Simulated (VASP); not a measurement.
# InWSe3 (P6_3/mmc) in VASP: further runs

InWSe3 is run at these levels: PBE; tasks: single point.

All numbers are computed with VASP 6.6.1; they aren't measurements. Logs are shortened: lines on timing, memory, paths and dates and some standing lists are left out, and cuts for length are marked.

### Step 1. The cell of the first run

The structure is hexagonal, space group P6_3/mmc (No. 194). Conventional cell: a = 6.840 Å, b = 6.840 Å, c = 5.729 Å, α = 90.00°, β = 90.00°, γ = 120.00°. In (site symmetry -6m2) has 12 Se at 3.42 to 3.56 Å and 6 W at 4.20 Å within 4.5 Å. W (site symmetry -3m) has 6 Se at 2.32 Å and 2 W at 2.86 Å within 3.1 Å. Within 3.1 Å of Se (site symmetry mm2) lie 2 W at 2.32 Å.

### Step 2. Single point, PBE

File INCAR:

```
PREC = Accurate
ENCUT = 520
EDIFF = 1E-7
ISMEAR = 0
SIGMA = 0.1
LREAL = False
LASPH = True
NELM = 60
ALGO = Normal
ISIF = 2
LWAVE = False
LCHARG = False
GGA = PE
NBANDS = 56
```

File KPOINTS:

```
Automatic mesh
0
Gamma
  3 3 4
```

File POSCAR:

```
InWSe3
1.0
    6.8404927700      0.0000000000      0.0000000000
   -3.4202463900      5.9240405200      0.0000000000
    0.0000000000      0.0000000000      5.7288259700
In W Se
2 2 6
Direct
    0.3333333300      0.6666666700      0.7500000000
    0.6666666700      0.3333333300      0.2500000000
    0.0000000000      0.0000000000      0.0000000000
    0.0000000000      0.0000000000      0.5000000000
    0.1545000000      0.8455000000      0.2500000000
    0.3090000000      0.1545000000      0.7500000000
    0.1545000000      0.3090000000      0.2500000000
    0.8455000000      0.1545000000      0.7500000000
    0.6910000000      0.8455000000      0.2500000000
    0.8455000000      0.6910000000      0.7500000000
```

Potentials or basis: VASP PAW PBE potentials, release 64 (In_d, W_sv, Se).

The run is started by

```bash
$ cat potpaw_PBE.64/In_d/POTCAR potpaw_PBE.64/W_sv/POTCAR potpaw_PBE.64/Se/POTCAR > POTCAR
$ mpirun -np 1 vasp_std > vasp.out
```

OUTCAR:

```text
PREC = Accurate
   ENCUT = 520
   EDIFF = 1E-7
   ISMEAR = 0
   LREAL = False
   LASPH = True
   NELM = 60
   ISIF = 2
   GGA = PE

 ion  position               nearest neighbor table
   1  0.333  0.667  0.750-
   2  0.667  0.333  0.250-
   3  0.000  0.000  0.000-   6 2.32   9 2.32   8 2.32   5 2.32   7 2.32  10 2.32   4 2.86   4 2.86

   4  0.000  0.000  0.500-   6 2.32   9 2.32   8 2.32   5 2.32   7 2.32  10 2.32   3 2.86   3 2.86

   5  0.154  0.846  0.250-   3 2.32   4 2.32
   6  0.309  0.154  0.750-   3 2.32   4 2.32
   7  0.154  0.309  0.250-   3 2.32   4 2.32
   8  0.846  0.154  0.750-   3 2.32   4 2.32
   9  0.691  0.846  0.250-   3 2.32   4 2.32
  10  0.846  0.691  0.750-   3 2.32   4 2.32

  LATTYP: Found a hexagonal cell.
 ALAT       =     6.8404927700
 C/A-ratio  =     0.8374873218

  Lattice vectors:

 A1 = (   6.8404927700,   0.0000000000,   0.0000000000)
 A2 = (  -3.4202463900,   5.9240405200,   0.0000000000)
 A3 = (   0.0000000000,   0.0000000000,   5.7288259700)

Analysis of symmetry for initial positions (statically):
=====================================================================
 Subroutine PRICEL returns:
 Original cell was already a primitive cell.

 Routine SETGRP: Setting up the symmetry group for a
 hexagonal supercell.

 Subroutine GETGRP returns: Found 24 space group operations
 (whereof 12 operations were pure point group operations)
 out of a pool of 24 trial point group operations.

The static configuration has the point symmetry D_3d.
 The point group associated with its full space group is D_6h.

Analysis of symmetry for dynamics (positions and initial velocities):
=====================================================================
 Subroutine PRICEL returns:
 Original cell was already a primitive cell.

 Routine SETGRP: Setting up the symmetry group for a
 hexagonal supercell.

 Subroutine GETGRP returns: Found 24 space group operations
 (whereof 12 operations were pure point group operations)
 out of a pool of 24 trial point group operations.

The dynamic configuration has the point symmetry D_3d.
 The point group associated with its full space group is D_6h.

 Subroutine INISYM returns: Found 24 space group operations
 (whereof 12 operations are pure point group operations),
 and found     1 'primitive' translations

----------------------------------------------------------------------------------------

                                     Primitive cell

  volume of cell :     232.1513

  direct lattice vectors                    reciprocal lattice vectors
     6.840492770  0.000000000  0.000000000     0.146188299  0.084401854  0.000000000
    -3.420246390  5.924040520  0.000000000     0.000000000  0.168803707  0.000000000
     0.000000000  0.000000000  5.728825970     0.000000000  0.000000000  0.174555835

  length of vectors
     6.840492770  6.840492778  5.728825970     0.168803707  0.168803707  0.174555835

  position of ions in fractional coordinates (direct lattice)
     0.333333330  0.666666670  0.750000000
     0.666666670  0.333333330  0.250000000
     0.000000000  0.000000000  0.000000000
     0.000000000  0.000000000  0.500000000
     0.154500000  0.845500000  0.250000000
     0.309000000  0.154500000  0.750000000
     0.154500000  0.309000000  0.250000000
     0.845500000  0.154500000  0.750000000
     0.691000000  0.845500000  0.250000000
     0.845500000  0.691000000  0.750000000

  ion indices of the primitive-cell ions
   primitive index   ion index
                 1           1
                 2           2
                 3           3
                 4           4
                 5           5
                 6           6
                 7           7
                 8           8
                 9           9
                10          10

----------------------------------------------------------------------------------------

 KPOINTS: Automatic mesh

Automatic generation of k-mesh.
 Grid dimensions read from file:
 generate k-points for:    3    3    4

 Generating k-lattice:

  Cartesian coordinates                     Fractional coordinates (reciprocal lattice)
     0.048729433  0.028133951  0.000000000     0.333333333  0.000000000  0.000000000
     0.000000000  0.056267902  0.000000000     0.000000000  0.333333333  0.000000000
     0.000000000  0.000000000  0.043638959     0.000000000  0.000000000  0.250000000

  Length of vectors
     0.056267902  0.056267902  0.043638959

  Shift w.r.t. Gamma in fractional coordinates (k-lattice)
     0.000000000  0.000000000  0.000000000

 Subroutine IBZKPT returns following result:
 ===========================================

 Found      9 irreducible k-points:

 Following reciprocal coordinates:
            Coordinates               Weight
  0.000000  0.000000  0.000000      1.000000
  0.333333 -0.000000  0.000000      6.000000
  0.333333  0.333333  0.000000      2.000000
  0.000000  0.000000  0.250000      2.000000
  0.333333 -0.000000  0.250000     12.000000
  0.333333  0.333333  0.250000      4.000000
  0.000000  0.000000  0.500000      1.000000
  0.333333 -0.000000  0.500000      6.000000
  0.333333  0.333333  0.500000      2.000000
   k-points           NKPTS =      9   k-points in BZ     NKDIM =      9   number of bands    NBANDS=     56
   number of dos      NEDOS =    301   number of ions     NIONS =     10
   total plane-waves  NPLWV = 139968
   dimension x,y,z NGX =    54 NGY =   54 NGZ =   48
   dimension x,y,z NGXF=   108 NGYF=  108 NGZF=   96
   ions per type =               2   2   6
   NGX,Y,Z   is equivalent  to a cutoff of  13.12, 13.12, 13.93 a.u.
   NGXF,Y,Z  is equivalent  to a cutoff of  26.25, 26.25, 27.86 a.u.
 SYSTEM =  unknown system
   PREC   = accura    normal or accurate (medium, high low for compatibility)
   ISTART =      0    job   : 0-new  1-cont  2-samecut
   ICHARG =      2    charge: 1-file 2-atom 10-const
   ISPIN  =      1    spin polarized calculation?
   LNONCOLLINEAR =      F non collinear calculations
   LSORBIT =      F    spin-orbit coupling
   LASPH  =      T    aspherical Exc in radial PAW
   ENCUT  =  520.0 eV  38.22 Ry    6.18 a.u.  12.72 12.72 10.65*2*pi/ulx,y,z
   NELM   =     60;   NELMIN=  2; NELMDL= -5     # of ELM steps
   EDIFF  = 0.1E-06   stopping-criterion for ELM
   LREAL  =      F    real-space projection
   EDIFFG = 0.1E-05   stopping-criterion for IOM
   NSW    =      0    number of steps for IOM
   IBRION =     -1    ionic relax: 0-MD 1-quasi-New 2-CG
   NFREE  =      0    steps in history (QN), initial steepest desc. (CG)
   ISIF   =      2    stress and relaxation
   ISYM   =      2    0-nonsym 1-usesym 2-fastsym
   POTIM  = 0.5000    time-step for ionic-motion
   TEBEG  =    0.0;   TEEND  =   0.0 temperature during run
   PSTRESS=    0.0 pullay stress
   NELECT =      90.0000    total number of electrons
   NUPDOWN=      -1.0000    fix difference up-down
   EMIN   =  10.00;   EMAX   =-10.00  energy-range for DOS
   EFERMI =   0.00;   METHOD = LEGACY
   ISMEAR =     0;   SIGMA  =   0.10  broadening in eV -4-tet -1-fermi 0-gaus
   EFERMI_NEDOS =   21; number of points for ismear=-14 and -15
   IALGO  =     38    algorithm
   IMIX   =      4    mixing-type and parameters
     AMIX     =   0.40;   BMIX     =  1.00
     AMIX_MAG =   1.60;   BMIX_MAG =  1.00
  volume/ion in A,a.u.               =      23.22       156.66
  Fermi-wavevector in a.u.,A,eV,Ry     =   1.193710  2.255784 19.387518  1.424942
  Thomas-Fermi vector in A             =   2.329717
   LORBIT       =      0    0 simple, 1 ext, 2 COOP (PROOUT), +10 PAW based schemes
   GGA     = PE    functional components
   LHFCALC =     F    Hartree Fock is set to
   AEXX    =    0.0000 exact exchange contribution
   IVDW    =     0    specifies the selected vdW correction
   LEPSILON=     F    determine dielectric tensor
   LRPA    =     F    only Hartree local field effects (RPA)
 non-spin polarized calculation
 Gauss-broadening in eV      SIGMA  =   0.10
  energy-cutoff  :      520.00
  volume of cell :      232.15
 maximum number of plane-waves:      6303
 NGX is ok and might be reduce to    54
   NGX = 25   NGY = 25   NGZ = 21

 number of electron      89.9999985 magnetization

 Free energy of the ion-electron system (eV)
  ---------------------------------------------------
  ext. energy  EPLUGINS =         0.00000000
  ---------------------------------------------------
  free energy    TOTEN  =       -49.11905624 eV

  energy without entropy =      -49.09232207  energy(sigma->0) =      -49.10568915

 E-fermi :   5.6886     XC(G=0):  -9.9956

 val. band max:        5.6555593725   @ k =   0.3333  -0.0000   0.2500
 cond. band min:       5.6950860611   @ k =   0.0000   0.0000   0.0000
 fundamental gap:      0.0395266885
 Fermi energy:         5.6886021053

 k-point     1 :       0.0000    0.0000    0.0000
  band No.  band energies     occupation
      1     -68.6668      2.00000
      2     -68.6275      2.00000
      3     -33.5605      2.00000
      4     -33.1419      2.00000
      5     -33.1419      2.00000
      6     -33.0335      2.00000
[... 48 lines left out ...]
     55      10.4461      0.00000
     56      10.4699      0.00000

 k-point     2 :       0.3333   -0.0000    0.0000
  band No.  band energies     occupation
      1     -68.6668      2.00000
      2     -68.6275      2.00000
      3     -33.5604      2.00000
      4     -33.1419      2.00000
      5     -33.1419      2.00000
      6     -33.0335      2.00000
[... 48 lines left out ...]
     55       9.7506      0.00000
     56       9.7773      0.00000
[... 352 lines left out ...]
     55       9.5470      0.00000
     56       9.5470      0.00000

 k-point     9 :       0.3333    0.3333    0.5000
  band No.  band energies     occupation
      1     -68.6472      2.00000
      2     -68.6472      2.00000
      3     -33.2074      2.00000
      4     -33.2074      2.00000
      5     -33.0881      2.00000
      6     -33.0881      2.00000
[... 48 lines left out ...]
     55       8.5589      0.00000
     56       8.5589      0.00000

------------------------ aborting loop because EDIFF is reached ----------------------------------------

  FORCE on cell =-STRESS in cart. coord.  units (eV):
  Direction    XX          YY          ZZ          XY          YZ          ZX
  --------------------------------------------------------------------------------------
  -------------------------------------------------------------------------------------
  Total       34.4089830     34.4089831     41.6554624     -0.0000000      0.0000000      0.0000000
  in kB      237.4714376    237.4714382    287.4825606     -0.0000002      0.0000000      0.0000000
  external PRESSURE =     254.1418121 kB  Pullay stress =       0.0000000 kB

 VOLUME and BASIS-vectors are now :
 -----------------------------------------------------------------------------
  energy-cutoff  :      520.00
  volume of cell :      232.15
      direct lattice vectors                 reciprocal lattice vectors
     6.840492770  0.000000000  0.000000000     0.146188299  0.084401854  0.000000000
    -3.420246390  5.924040520  0.000000000     0.000000000  0.168803707  0.000000000
     0.000000000  0.000000000  5.728825970     0.000000000  0.000000000  0.174555835

 POSITION                                       TOTAL-FORCE (eV/Angst)
 -----------------------------------------------------------------------------------
     -0.00000      3.94936      4.29662        -0.000000      0.000000      0.000000
      3.42025      1.97468      1.43221        -0.000000      0.000000      0.000000
      0.00000      0.00000      0.00000        -0.000000      0.000000      0.000000
      0.00000      0.00000      2.86441        -0.000000      0.000000      0.000000
     -1.83496      5.00878      1.43221         5.262479     -3.038294      0.000000
      1.58528      0.91526      4.29662         5.262479      3.038294      0.000000
     -0.00000      1.83053      1.43221        -0.000000      6.076587      0.000000
      5.25521      0.91526      4.29662        -5.262479      3.038294      0.000000
      1.83496      5.00878      1.43221        -5.262479     -3.038294      0.000000
      3.42025      4.09351      4.29662         0.000000     -6.076587      0.000000
 -----------------------------------------------------------------------------------
    total drift:                               -0.000027      0.000016     -0.000000

  FREE ENERGIE OF THE ION-ELECTRON SYSTEM (eV)
  ---------------------------------------------------
  free  energy   TOTEN  =       -49.1190562421 eV

  energy  without entropy=      -49.0923220670  energy(sigma->0) =      -49.10568915
```

Wall time 2 min (1 thread of Intel Xeon 6975P-C (Granite Rapids), shared host); peak memory 0.41 GiB.

What came out:

| Quantity | Value |
| --- | --- |
| Free energy | -49.1191 eV |
| Pressure | 25.4 GPa |
| Largest force | 6.077 eV/Å |
| Band gap on the k mesh | zero (band 45 reaches 6.47 eV, above the bottom of band 46 at 5.45 eV) |

Forces on the atoms (eV/Å):
```
In   0.000  0.000  0.000
In   0.000  0.000  0.000
W    0.000  0.000  0.000
W    0.000  0.000  0.000
Se   5.262 -3.038  0.000
Se   5.262  3.038  0.000
Se   0.000  6.077  0.000
Se  -5.262  3.038  0.000
Se  -5.262 -3.038  0.000
Se   0.000 -6.077  0.000
```

Stress tensor (GPa, compression positive):
```
23.75  0.00  0.00
 0.00 23.75  0.00
 0.00  0.00 28.75
```

Levels at points of the mesh, in eV from the Fermi level:
| k point | band 41 | band 42 | band 43 | band 44 | band 45 | band 46 | band 47 | band 48 |
| --- | --- | --- | --- | --- | --- | --- | --- | --- |
| (0.00, 0.00, 0.00) | -1.55 | -0.98 | -0.95 | -0.95 | -0.21 | -0.21 | 0.01 | 0.01 |
| (0.00, 0.00, 0.50) | -0.65 | -0.65 | -0.65 | -0.65 | 0.07 | 0.07 | 0.07 | 0.07 |

Caveat: spin-orbit coupling is left out, which moves the levels of the heavy elements; forces of over 1 eV/Å act on the atoms, so gaps and moduli don't describe the material at rest.

(Continued in part 2 of 2.)
